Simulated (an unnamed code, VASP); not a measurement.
**LiP3: VASP beside the unnamed code**

The input INCAR:

```
ALGO = Normal
EDIFF = 1E-6
EDIFFG = -0.01
ENCUT = 600
GGA = PE
IBRION = 2
ISIF = 3
ISMEAR = 0
LASPH = True
LCHARG = False
LREAL = False
LWAVE = False
NELM = 100
NSW = 100
PREC = Accurate
SIGMA = 0.02
```

The input KPOINTS:

```
k-points
0
Gamma
  6 6 6
```

POSCAR

```
LiP3
1.0
    0.0000000000      4.1607576045      4.4015403173
    4.1222324728      0.0000000000      4.4015403173
    4.1222324728      4.1607576045      0.0000000000
Li P
2 6
Direct
    0.1778271418      0.1778271418      0.3221728582
    0.9278271418      0.9278271418      0.0721728582
    0.3441421498      0.7556460292      0.2011883284
    0.7556460292      0.3441421498      0.6990234926
    0.5509765074      0.0488116716      0.4943539708
    0.0488116716      0.5509765074      0.9058578502
    0.6755187335      0.6755187335      0.8244812665
    0.4255187335      0.4255187335      0.5744812665
```

Input for the unnamed code:

```yaml
crystal:
  lattice:
    - [0.0, 4.1607580664, 4.4015401343]
    - [4.1222329204, 0.0, 4.4015401343]
    - [4.1222329204, 4.1607580664, 0.0]
  atoms:
    - { symbol: Li, position: [0.1778271563, 0.1778271563, 0.3221728437] }
    - { symbol: Li, position: [0.9278271563, 0.9278271563, 0.0721728437] }
    - { symbol: P, position: [0.3441422157, 0.7556459344, 0.2011883106] }
    - { symbol: P, position: [0.7556459344, 0.3441422157, 0.6990235393] }
    - { symbol: P, position: [0.5509764607, 0.0488116894, 0.4943540656] }
    - { symbol: P, position: [0.0488116894, 0.5509764607, 0.9058577843] }
    - { symbol: P, position: [0.6755187479, 0.6755187479, 0.8244812521] }
    - { symbol: P, position: [0.4255187479, 0.4255187479, 0.5744812521] }
basis:
  ecutwfc: 420
kpoints:
  mp_grid: { grid: [6, 6, 6] }
hamiltonian:
  xc: pbe
scf:
  occupations: { method: gaussian, width: 0.02 }
output:
  forces: true
  stress: true
  eigenvalues: true
  write_density: true
  write_potential: true
  elf: true
  volumetric_format: npy
relax:
  adjacent_minimum: "off"
  f_tol: 0.01
  max_steps: 80
  cell: { stress_tol: 0.05 }
```

Alike in both runs: task relaxation of cell and atoms; functional PBE; k mesh 6 × 6 × 6; occupations gaussian, width 0.02 eV; no spin polarisation.

|  | VASP | unnamed code |
| --- | --- | --- |
| version | VASP 6.6.1 | unnamed code |
| potentials or method | VASP PAW PBE potentials, release 64 (Li_sv, P) | scalar-relativistic, plane waves, PAW |
| plane-wave cutoff (eV) | 600 | 420 |
| valence electrons in the cell | 36 | 36 |

```csv
,VASP,unnamed code,unnamed code less VASP
"gap on the k mesh at the Fermi level, each at its own relaxed structure (eV)",0.77,0.77,+0.003
relaxed volume (Å³/atom),18.92,18.97,+0.051
relaxed length of the cell vector where the two differ most in proportion (Å),6.033,6.046,+0.0131
```

Noted on VASP's run: the cutoff is under 1.25 times that of the potentials, so the pressure is a little rough.

How long it took:

|  | VASP | unnamed code |
| --- | --- | --- |
| wall time | not given | 90 s |
| run on | 1 core | 1 thread |
| processor | Intel Xeon 6975P-C (Granite Rapids) | Arm Neoverse V2 |
| launch command | `mpirun -np 1 vasp_std > vasp.out` | `dft run input.yaml --threads 1 --pin off --max-ram 2560MiB --backend cpu --events-out ev --progress --plain --runs-dir out` |

Each time is that of a single run on a host shared with other jobs, which can slow it. The unnamed code's time covers its whole relaxation, of 5 steps. The unnamed code was a development build.
